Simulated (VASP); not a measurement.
# CaRu2O4 (P2/m) in VASP: relaxation of cell and atoms with PBE

Aim: the relaxation of cell and atoms of CaRu2O4 with PBE.

Program: VASP 6.6.1. These are calculated values, not measurements. Logs are shortened: lines on timing, memory, paths and dates and some standing lists are left out, and cuts for length are marked.

## (1) The cell of the first run

Symmetry: P2/m, No. 10, monoclinic system. The conventional cell has a = 5.200 Å, b = 3.000 Å, c = 5.300 Å, α = 90.00°, β = 90.00°, γ = 90.00°. Ca (site symmetry 2/m) has 6 O at 2.35 Å and 2 Ru at 2.65 Å and 2 Ca at 3.00 Å within 3.1 Å. Ru (site symmetry 2/m) has 6 O at 2.03 Å and 2 Ca at 2.65 Å within 2.7 Å. Ru (site symmetry 2/m) has 6 O at 2.03 Å within 2.7 Å. Within 2.8 Å of O (site symmetry m) lie 3 Ru at 2.03 Å and 2 Ca at 2.35 Å and 3 O at 2.74 Å. O (site symmetry m) has 3 Ru at 2.03 Å and 1 Ca at 2.35 Å and 3 O at 2.74 Å within 2.8 Å.

## (2) Relaxation of cell and atoms, PBE, collinear spin, ferromagnetic start

File INCAR:

```
PREC = Accurate ; ENCUT = 600
EDIFF = 1E-6 ; ISMEAR = 0
SIGMA = 0.15 ; LREAL = False
LASPH = True ; NELM = 150
ALGO = Normal ; ISIF = 3
LWAVE = False ; LCHARG = False
ISPIN = 2 ; MAGMOM = 0 1 1 0 0 0 0
LORBIT = 11 ; LMAXMIX = 4
GGA = PE ; IBRION = 2
NSW = 36 ; EDIFFG = -0.08
```

File KPOINTS:

```
Automatic mesh
0
Gamma
  3 4 2
```

File POSCAR:

```
CaRu2O4
1.0
    5.2000000000      0.0000000000      0.0000000000
    0.0000000000      3.0000000000      0.0000000000
    0.0000000000      0.0000000000      5.3000000000
Ca Ru O
1 2 4
Direct
    0.0000000000      0.0000000000      0.5000000000
    0.0000000000      0.0000000000      0.0000000000
    0.5000000000      0.5000000000      0.0000000000
    0.1667000000      0.5000000000      0.8000000000
    0.8333000000      0.5000000000      0.2000000000
    0.6667000000      0.0000000000      0.8000000000
    0.3333000000      0.0000000000      0.2000000000
```

Potentials or basis: VASP PAW PBE potentials, release 64 (Ca_sv, Ru_pv, O).

On the command line:

```sh
$ cat potpaw_PBE.64/Ca_sv/POTCAR potpaw_PBE.64/Ru_pv/POTCAR potpaw_PBE.64/O/POTCAR > POTCAR
$ mpirun -np 1 vasp_std > vasp.out
```

OUTCAR:

```text
PREC = Accurate
   ENCUT = 600
   EDIFF = 1E-6
   ISMEAR = 0
   LREAL = False
   LASPH = True
   NELM = 150
   ISIF = 3
   ISPIN = 2
   LORBIT = 11
   GGA = PE
   IBRION = 2
   NSW = 36
   EDIFFG = -0.08

 ion  position               nearest neighbor table
   1  0.000  0.000  0.500-   4 2.35   5 2.35   4 2.35   5 2.35   6 2.35   7 2.35   2 2.65   2 2.65

   2  0.000  0.000  0.000-   4 2.03   5 2.03   4 2.03   5 2.03   6 2.03   7 2.03   1 2.65   1 2.65
                             3 3.00   3 3.00   3 3.00   3 3.00
   3  0.500  0.500  0.000-   6 2.03   7 2.03   6 2.03   7 2.03   4 2.03   5 2.03   2 3.00   2 3.00
                             2 3.00   2 3.00
   4  0.167  0.500  0.800-   2 2.03   2 2.03   3 2.03   1 2.35   1 2.35
   5  0.833  0.500  0.200-   2 2.03   2 2.03   3 2.03   1 2.35   1 2.35
   6  0.667  0.000  0.800-   3 2.03   3 2.03   2 2.03   1 2.35
   7  0.333  0.000  0.200-   3 2.03   3 2.03   2 2.03   1 2.35

  LATTYP: Found a simple orthorhombic cell.
 ALAT       =     3.0000000000
 B/A-ratio  =     1.7333333333
 C/A-ratio  =     1.7666666667

  Lattice vectors:

 A1 = (   0.0000000000,  -3.0000000000,   0.0000000000)
 A2 = (   5.2000000000,   0.0000000000,   0.0000000000)
 A3 = (   0.0000000000,   0.0000000000,   5.3000000000)

Analysis of symmetry for initial positions (statically):
=====================================================================
 Subroutine PRICEL returns:
 Original cell was already a primitive cell.

 Routine SETGRP: Setting up the symmetry group for a
 simple orthorhombic supercell.

 Subroutine GETGRP returns: Found  4 space group operations
 (whereof  4 operations were pure point group operations)
 out of a pool of  8 trial point group operations.

The static configuration has the point symmetry C_2h.

Analysis of symmetry for dynamics (positions and initial velocities):
=====================================================================
 Subroutine PRICEL returns:
 Original cell was already a primitive cell.

 Routine SETGRP: Setting up the symmetry group for a
 simple orthorhombic supercell.

 Subroutine GETGRP returns: Found  4 space group operations
 (whereof  4 operations were pure point group operations)
 out of a pool of  8 trial point group operations.

The dynamic configuration has the point symmetry C_2h.

Analysis of structural, dynamic, and magnetic symmetry:
=====================================================================
 Subroutine PRICEL returns:
 Original cell was already a primitive cell.

 Routine SETGRP: Setting up the symmetry group for a
 simple orthorhombic supercell.

 Subroutine GETGRP returns: Found  4 space group operations
 (whereof  4 operations were pure point group operations)
 out of a pool of  8 trial point group operations.

The overall configuration has the point symmetry C_2h.

 Subroutine INISYM returns: Found  4 space group operations
 (whereof  4 operations are pure point group operations),
 and found     1 'primitive' translations

----------------------------------------------------------------------------------------

                                     Primitive cell

  volume of cell :      82.6800

  direct lattice vectors                    reciprocal lattice vectors
     5.200000000  0.000000000  0.000000000     0.192307692  0.000000000  0.000000000
     0.000000000  3.000000000  0.000000000     0.000000000  0.333333333  0.000000000
     0.000000000  0.000000000  5.300000000     0.000000000  0.000000000  0.188679245

  length of vectors
     5.200000000  3.000000000  5.300000000     0.192307692  0.333333333  0.188679245

  position of ions in fractional coordinates (direct lattice)
     0.000000000  0.000000000  0.500000000
     0.000000000  0.000000000  0.000000000
     0.500000000  0.500000000  0.000000000
     0.166700000  0.500000000  0.800000000
     0.833300000  0.500000000  0.200000000
     0.666700000  0.000000000  0.800000000
     0.333300000  0.000000000  0.200000000

  ion indices of the primitive-cell ions
   primitive index   ion index
[... 42 lines left out ...]
  0.000000  0.000000  0.500000      1.000000
  0.333333  0.000000  0.500000      2.000000
  0.000000  0.250000  0.500000      2.000000
  0.333333  0.250000  0.500000      4.000000
  0.000000  0.500000  0.500000      1.000000
  0.333333  0.500000  0.500000      2.000000
   k-points           NKPTS =     12   k-points in BZ     NKDIM =     12   number of bands    NBANDS=     38
   number of dos      NEDOS =    301   number of ions     NIONS =      7
   total plane-waves  NPLWV =  42336
   dimension x,y,z NGX =    42 NGY =   24 NGZ =   42
   dimension x,y,z NGXF=    84 NGYF=   48 NGZF=   84
   ions per type =               1   2   4
   NGX,Y,Z   is equivalent  to a cutoff of  13.43, 13.30, 13.17 a.u.
   NGXF,Y,Z  is equivalent  to a cutoff of  26.86, 26.60, 26.35 a.u.
 SYSTEM =  unknown system
   PREC   = accura    normal or accurate (medium, high low for compatibility)
   ISTART =      0    job   : 0-new  1-cont  2-samecut
   ICHARG =      2    charge: 1-file 2-atom 10-const
   ISPIN  =      2    spin polarized calculation?
   LNONCOLLINEAR =      F non collinear calculations
   LSORBIT =      F    spin-orbit coupling
   LASPH  =      T    aspherical Exc in radial PAW
   ENCUT  =  600.0 eV  44.10 Ry    6.64 a.u.  10.39  5.99 10.59*2*pi/ulx,y,z
   NELM   =    150;   NELMIN=  2; NELMDL= -5     # of ELM steps
   EDIFF  = 0.1E-05   stopping-criterion for ELM
   LREAL  =      F    real-space projection
   EDIFFG = -.8E-01   stopping-criterion for IOM
   NSW    =     36    number of steps for IOM
   IBRION =      2    ionic relax: 0-MD 1-quasi-New 2-CG
   NFREE  =      1    steps in history (QN), initial steepest desc. (CG)
   ISIF   =      3    stress and relaxation
   ISYM   =      2    0-nonsym 1-usesym 2-fastsym
   POTIM  = 0.5000    time-step for ionic-motion
   TEBEG  =    0.0;   TEEND  =   0.0 temperature during run
   PSTRESS=    0.0 pullay stress
   NELECT =      62.0000    total number of electrons
   NUPDOWN=      -1.0000    fix difference up-down
   EMIN   =  10.00;   EMAX   =-10.00  energy-range for DOS
   EFERMI =   0.00;   METHOD = LEGACY
   ISMEAR =     0;   SIGMA  =   0.15  broadening in eV -4-tet -1-fermi 0-gaus
   EFERMI_NEDOS =   21; number of points for ismear=-14 and -15
   IALGO  =     38    algorithm
   IMIX   =      4    mixing-type and parameters
     AMIX     =   0.40;   BMIX     =  1.00
     AMIX_MAG =   1.60;   BMIX_MAG =  1.00
  volume/ion in A,a.u.               =      11.81        79.71
  Fermi-wavevector in a.u.,A,eV,Ry     =   1.487323  2.810633 30.097844  2.212129
  Thomas-Fermi vector in A             =   2.600498
   LORBIT       =     11    0 simple, 1 ext, 2 COOP (PROOUT), +10 PAW based schemes
   GGA     = PE    functional components
   LHFCALC =     F    Hartree Fock is set to
   AEXX    =    0.0000 exact exchange contribution
   IVDW    =     0    specifies the selected vdW correction
   LEPSILON=     F    determine dielectric tensor
   LRPA    =     F    only Hartree local field effects (RPA)
 conjugate gradient relaxation of ions
 spin polarized calculation
 Gauss-broadening in eV      SIGMA  =   0.15
  energy-cutoff  :      600.00
  volume of cell :       82.68
 maximum number of plane-waves:      2788
 NGX is ok and might be reduce to    42

--------------------------------------- Ionic step        1  -------------------------------------------

 number of electron      61.9999986 magnetization       1.9998693

 Free energy of the ion-electron system (eV)
  ---------------------------------------------------
  ext. energy  EPLUGINS =         0.00000000
  ---------------------------------------------------
  free energy    TOTEN  =       -48.60232193 eV

  energy without entropy =      -48.53464808  energy(sigma->0) =      -48.56848500

------------------------ aborting loop because EDIFF is reached ----------------------------------------

  FORCE on cell =-STRESS in cart. coord.  units (eV):
  Direction    XX          YY          ZZ          XY          YZ          ZX
  --------------------------------------------------------------------------------------
  -------------------------------------------------------------------------------------
  Total        5.6431935     10.5791225     11.5176354      0.0000000      0.0000000      0.1685175
  in kB      109.3540974    205.0027846    223.1893357      0.0000000      0.0000000      3.2655415
  external PRESSURE =     179.1820726 kB  Pullay stress =       0.0000000 kB
[... 104 lines left out ...]
  FREE ENERGIE OF THE ION-ELECTRON SYSTEM (eV)
  ---------------------------------------------------
  free  energy   TOTEN  =       -49.0592605842 eV

  energy  without entropy=      -48.9956255993  energy(sigma->0) =      -49.02744309

[... ionic steps 4 to 20 ...]

--------------------------------------- Ionic step       21  -------------------------------------------

 number of electron      62.0000006 magnetization       0.0000000

 number of electron      62.0000006 magnetization      -0.0000000
[... 81 lines left out ...]
--------------------------------------- Ionic step       23  -------------------------------------------

 number of electron      62.0000008 magnetization      -0.0000000

 Free energy of the ion-electron system (eV)
  ---------------------------------------------------
  ext. energy  EPLUGINS =         0.00000000
  ---------------------------------------------------
  free energy    TOTEN  =       -49.63955189 eV

  energy without entropy =      -49.60281746  energy(sigma->0) =      -49.62118467

 E-fermi :   6.7733     XC(G=0): -11.2853

 val. band max:        6.7531068700   @ k =   0.0000   0.2500   0.5000
 cond. band min:       6.7978616513   @ k =   0.0000   0.2500   0.0000
 fundamental gap:      0.0447547813
 Fermi energy:         6.7733118843

 spin component 1

 k-point     1 :       0.0000    0.0000    0.0000
  band No.  band energies     occupation
      1     -37.1317      1.00000
      2     -36.9208      1.00000
      3     -36.8688      1.00000
      4     -36.6034      1.00000
      5     -36.5714      1.00000
      6     -36.3265      1.00000
[... 481 lines left out ...]
     37      10.3063      0.00000
     38      11.4235      0.00000
 Fermi energy:         6.7733118843

 spin component 2

 k-point     1 :       0.0000    0.0000    0.0000
  band No.  band energies     occupation
      1     -37.1317      1.00000
      2     -36.9208      1.00000
      3     -36.8688      1.00000
      4     -36.6034      1.00000
      5     -36.5714      1.00000
      6     -36.3265      1.00000
[... 515 lines left out ...]
  FREE ENERGIE OF THE ION-ELECTRON SYSTEM (eV)
  ---------------------------------------------------
  free  energy   TOTEN  =       -49.6395518860 eV

  energy  without entropy=      -49.6028174634  energy(sigma->0) =      -49.62118467

 reached required accuracy - stopping structural energy minimisation

 total charge

# of ion       s       p       d       tot
------------------------------------------
    1        2.030   5.871   0.287   8.188
    2        0.303   6.279   5.942  12.524
    3        0.293   6.265   5.868  12.426
    4        1.557   3.435   0.000   4.992
    5        1.557   3.435   0.000   4.992
    6        1.563   3.404   0.000   4.967
    7        1.563   3.404   0.000   4.967
--------------------------------------------------
tot          8.865  32.091  12.098  53.054

 magnetization (x)

# of ion       s       p       d       tot
------------------------------------------
    1       -0.000   0.000  -0.000  -0.000
    2        0.000  -0.000  -0.000  -0.000
    3        0.000  -0.000  -0.000  -0.000
    4       -0.000  -0.000   0.000  -0.000
    5       -0.000  -0.000   0.000  -0.000
    6       -0.000  -0.000   0.000  -0.000
    7       -0.000  -0.000   0.000  -0.000
--------------------------------------------------
tot         -0.000  -0.000  -0.000  -0.000
```

Wall time 15 min (1 thread of Intel Xeon 6975P-C (Granite Rapids), shared host); peak memory 0.28 GiB.

What came out:

| Property | Result |
| --- | --- |
| Free energy | -49.6396 eV |
| Relaxed volume | 12.14 Å³/atom |
| Relaxed cell | a = 4.592 Å, b = 3.222 Å, c = 5.745 Å, α = 90.00°, β = 90.52°, γ = 90.00° |
| Space group after relaxing (to 0.1 Å) | P2/m (No. 10) |
| Energy gained by relaxing | 148.2 meV/atom |
| Ionic steps | 23 |
| Pressure after relaxing | 0.1 GPa |
| Largest force after relaxing | 0.045 eV/Å |
| Band gap on the k mesh | zero (filled and empty bands overlap) |
| Net moment | 0.00 μB per cell |
| Valence electrons inside the program's atomic spheres | Ca 8.19; Ru 12.52, 12.43; O 4.99, 4.97 (each value once) |

Forces in eV/Å, atoms in the order of the input:
```
Ca   0.000  0.000  0.000
Ru   0.000  0.000  0.000
Ru   0.000  0.000  0.000
O   -0.038  0.000  0.009
O    0.038  0.000 -0.009
O   -0.017  0.000  0.042
O    0.017  0.000 -0.042
```

Step by step:
```csv
step,energy change (eV),largest force (eV/Å),pressure (GPa),volume (Å³)
1,0.0000,1.4924,17.92,82.68
2,0.1699,1.5025,-16.71,99.47
3,-0.4569,0.3026,-1.78,89.81
4,-0.4573,0.3015,-1.39,89.63
5,-0.6017,0.3741,-1.51,89.60
6,-0.7179,0.4761,-1.62,89.41
7,-0.7797,1.2172,-2.88,88.55
8,-0.7751,0.7538,-3.06,89.20
9,-0.8127,0.9787,-3.10,88.91
10,-0.8905,0.7211,-2.02,87.72
11,-0.9035,0.5673,-1.22,87.00
12,-0.9383,0.4587,-0.44,86.58
13,-0.9677,0.3136,1.20,85.78
14,-0.9681,0.3039,1.43,85.68
15,-0.9854,0.1853,-0.32,86.22
16,-0.9880,0.2138,-1.29,86.53
17,-1.0011,0.2404,-0.55,86.05
18,-1.0109,0.3339,1.00,85.12
19,-1.0193,0.2725,0.83,85.05
20,-1.0331,0.1106,0.35,84.83
21,-1.0340,0.1547,0.20,84.76
22,-1.0353,0.1228,0.17,84.82
23,-1.0372,0.0453,0.09,84.98
```

Final structure:
```
Ca Ru O
1.0
     4.59209    0.00000   -0.01666
     0.00000    3.22168    0.00000
    -0.03088    0.00000    5.74450
Ca Ru O
1 2 4
Direct
  0.00000 0.00000 0.50000
  0.00000 0.00000 0.00000
  0.50000 0.50000 0.00000
  0.13071 0.50000 0.78805
  0.86929 0.50000 0.21195
  0.63292 0.00000 0.79171
  0.36708 0.00000 0.20829
```

Caveat: the k points lie up to 0.55 Å⁻¹ apart in the final cell, too coarse for converged energies and pressures of a metal; the relaxation stopped at a loose force limit of 0.08 eV/Å, so its end isn't a converged minimum.

The gap in the log of VASP goes by the Fermi energy; the results here count the filled bands.